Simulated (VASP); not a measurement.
Here is a VASP 6.6.1 calculation.

INCAR

```
PREC     = Accurate       # precision mode
ENCUT    = 520            # plane-wave cutoff, eV
EDIFF    = 1E-6           # SCF threshold, eV
ISMEAR   = -1             # smearing method
SIGMA    = 0.01           # smearing width, eV
LREAL    = Auto         
LASPH    = T              # aspherical terms in the spheres
NELM     = 150            # most SCF steps
ALGO     = Normal         # electronic algorithm
ISIF     = 2              # what is computed and relaxed
LWAVE    = F              # write WAVECAR
LCHARG   = T              # write CHGCAR
ISPIN    = 2              # spin polarisation
MAGMOM   = 0 0 0 0 0 0 0 0 0 0 0 0 0 0 0 0 0.03 0.02 0.02 0.02 0.17 0.15 0.02 0.02 0.16 0.02 0 0.02 0.02 0 0 0 # initial moments
LORBIT   = 11             # projections on sites
NUPDOWN  = 1.0            # fixed moment
GGA      = PE             # functional
LELF     = T              # ELF
LVHAR    = T            
NELECT   = 127.0        
NBANDS   = 89             # bands
```

KPOINTS

```
Automatic mesh
0
Gamma
  1 1 1
  0.25 0.25 0.25
```

POSCAR

```
B15HN16
1.0
   -3.6241103844      3.6241103844     -3.6241103844
    3.6241103844      3.6241103844      3.6241103844
    3.6241103844     -3.6241103844     -3.6241103844
B N H
15 16 1
Direct
   -0.0033719053     -0.0035602991     -0.0046592715
    0.0045664338      0.2505514575      0.7498176028
    0.0056855856      0.5024560893      0.5007074243
   -0.0030119491      0.7459801756      0.2467409475
    0.2509799812      0.0053497492      0.7521088033
    0.2505686295      0.5000041185      0.2545950222
    0.2499376734      0.7493571602     -0.0003561459
    0.5003185150      0.0045584468      0.5004354788
    0.5023905390      0.2507623430      0.2555764507
    0.4957389592      0.4951679979     -0.0030254150
    0.4948489799      0.7466261561      0.7450658010
    0.7459768664     -0.0031497565      0.2465746760
    0.7497602300      0.2497522058     -0.0007383211
    0.7468824344      0.4952204877      0.7447469993
    0.7495160973      0.7497082431      0.4996296908
   -0.0165647841     -0.0166076875      0.2330070250
   -0.0013888800      0.2492871700      0.0013683518
    0.0047089015      0.5019469501      0.7515339433
   -0.0016362407      0.7531076911      0.4995925415
    0.2497693945     -0.0017916088      0.0028869332
    0.2510608011      0.2504465716      0.7733720501
    0.2502455736      0.5228385747      0.5007104270
    0.2495268212      0.7515154004      0.2484387206
    0.5017242359      0.0045146006      0.7518427492
    0.5231133889      0.2506095645      0.5003445806
    0.5020047997      0.5015455570      0.2545208007
    0.4977753449      0.7486321035     -0.0013587061
    0.7517621532     -0.0014830401      0.4992504315
    0.7531123708      0.2497139861      0.2481519975
    0.7488897083      0.4976930214     -0.0013979585
    0.7485839834      0.7485048980      0.7472948313
    0.1487062742      0.1493493503      0.3970949145
```

Potentials or basis: VASP PAW PBE potentials, release 64 (B, N, H).

Launch:

```console
$ cat potpaw_PBE.64/B/POTCAR potpaw_PBE.64/N/POTCAR potpaw_PBE.64/H/POTCAR > POTCAR
$ mpirun -np 1 vasp_std > vasp.out
```

Problem. Predict the largest force.

Solution. 0.088 eV/Å.

Forces on the atoms (eV/Å):
```
B    0.003  0.004  0.002
B    0.031 -0.011 -0.047
B   -0.012 -0.081  0.002
B   -0.002  0.001 -0.004
B   -0.069  0.000  0.012
B    0.042  0.034  0.015
B   -0.003 -0.012 -0.003
B   -0.011  0.033 -0.028
B   -0.010 -0.004  0.087
B    0.027  0.011  0.011
B   -0.003  0.031 -0.022
B    0.001 -0.004  0.000
B   -0.009  0.010  0.001
B    0.024 -0.005 -0.030
B    0.008 -0.004  0.011
N    0.021  0.018 -0.020
N    0.024 -0.032 -0.015
N   -0.001  0.000  0.019
N   -0.028 -0.011 -0.045
N   -0.012  0.044  0.022
N    0.023  0.004  0.050
N   -0.055  0.040 -0.007
N    0.018  0.024  0.034
N   -0.004 -0.011 -0.001
N    0.004 -0.042 -0.028
N   -0.013  0.003 -0.002
N   -0.008 -0.008 -0.002
N   -0.032  0.014 -0.018
N    0.045 -0.026  0.011
N   -0.009  0.004  0.007
N    0.007 -0.003  0.009
H    0.002 -0.021 -0.021
```

Caveat: the k points lie up to 1.23 Å⁻¹ apart; the cell carries a net charge on a neutralising background, which shifts energy and pressure; the total moment is fixed, so each spin has its own Fermi level.

Run time: the PBE single point behind this (32 atoms in its input) took 3.1 min on one MPI rank of Intel Xeon Platinum 8488C (Sapphire Rapids). The host was shared with other jobs.
